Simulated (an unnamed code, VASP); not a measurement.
# Zn4HO4 in VASP and in the unnamed code

The input INCAR:

```
SYSTEM = Zn4HO4
PREC = Accurate
ENCUT = 1000
EDIFF = 1E-6
ISMEAR = 0
SIGMA = 0.05
LREAL = .FALSE.
LASPH = .TRUE.
NELM = 120
ALGO = Normal
ISIF = 2
LWAVE = .FALSE.
LCHARG = .FALSE.
GGA = PS
NBANDS = 46
GGA_COMPAT = .FALSE.
```

File KPOINTS:

```
Automatic mesh
0
G
  4 4 8
  0 0 0
```

File POSCAR:

```
Zn4HO4
1.0
    5.5148137916      0.0000000000      0.0000000000
    0.0000000000      5.5148137916      0.0000000000
    0.0000000000      0.0000000000      3.2430062931
Zn O H
4 4 1
Direct
    0.1820657240      0.1820657240      0.5000000000
    0.8179342760      0.8179342760      0.5000000000
    0.6820657240      0.3179342760      0.0000000000
    0.3179342760      0.6820657240      0.0000000000
    0.8180023132      0.1819976868      0.5000000000
    0.1819976868      0.8180023132      0.5000000000
    0.6819976868      0.6819976868      0.0000000000
    0.3180023132      0.3180023132      0.0000000000
    1.0000405349     -0.1180023132      0.4000000000
```

Input for the unnamed code:

```yaml
crystal:
  lattice:
    - [5.5148137916, 0.0, 0.0]
    - [0.0, 5.5148137916, 0.0]
    - [0.0, 0.0, 3.2430062931]
  atoms:
    - { symbol: Zn, position: [0.182065724, 0.182065724, 0.5] }
    - { symbol: Zn, position: [0.817934276, 0.817934276, 0.5] }
    - { symbol: Zn, position: [0.682065724, 0.317934276, 0.0] }
    - { symbol: Zn, position: [0.317934276, 0.682065724, 0.0] }
    - { symbol: O, position: [0.8180023132, 0.1819976868, 0.5] }
    - { symbol: O, position: [0.1819976868, 0.8180023132, 0.5] }
    - { symbol: O, position: [0.6819976868, 0.6819976868, 0.0] }
    - { symbol: O, position: [0.3180023132, 0.3180023132, 0.0] }
    - { symbol: H, position: [1.0000405349, -0.1180023132, 0.4] }
basis:
  ecutwfc: 420
kpoints:
  mp_grid: { grid: [4, 4, 8] }
hamiltonian:
  xc: pbesol
  pseudopotentials: { kind: paw, paw: { folder: soft_1 } }
scf:
  occupations: { method: gaussian, width: 0.05 }
output:
  forces: true
  stress: true
  eigenvalues: true
```

Alike in both runs: task single point; functional PBEsol; k mesh 4 × 4 × 8; occupations gaussian, width 0.05 eV; no spin polarisation.

|  | VASP | unnamed code |
| --- | --- | --- |
| version | VASP 6.6.1 | unnamed code |
| potentials or method | VASP PAW PBE potentials, release 64 (Zn, O_h, H_h) | scalar-relativistic, plane waves, PAW |
| plane-wave cutoff (eV) | 1000 | 420 |
| valence electrons in the cell | 73 | 73 |

The unnamed code gave:

```
gap on the k mesh at the Fermi level (eV) : none
rms of the force components (eV/Å)        : 4.406
```

Which values does VASP return?

gap on the k mesh at the Fermi level (eV): none; rms of the force components (eV/Å): 4.474.

VASP's potentials were made for PBE, not for PBEsol, and the unnamed code warns of the same on its side. Atom by atom the forces differ by 0.076 eV/Å (rms over components). A gap of «none» marks a metal or a gap that the smearing closes. With one functional, cell and mesh, what is left measures potentials, basis and numerics.

Time and hardware:

|  | VASP | unnamed code |
| --- | --- | --- |
| wall time | not given | 22 s |
| run on | 1 core | 4 threads |
| processor | Intel Xeon 6975P-C (Granite Rapids) | Arm Neoverse N1 |
| launch command | `mpirun -np 1 vasp_std > vasp.out` | `dft run input.yaml --threads 4 --pin off --max-ram 8192MiB --backend cpu --events-out ev --progress --plain --runs-dir out` |

Each run was timed once on a host shared with other jobs, which can slow it. A run may also have computed things that aren't shown. The unnamed code was a development build.
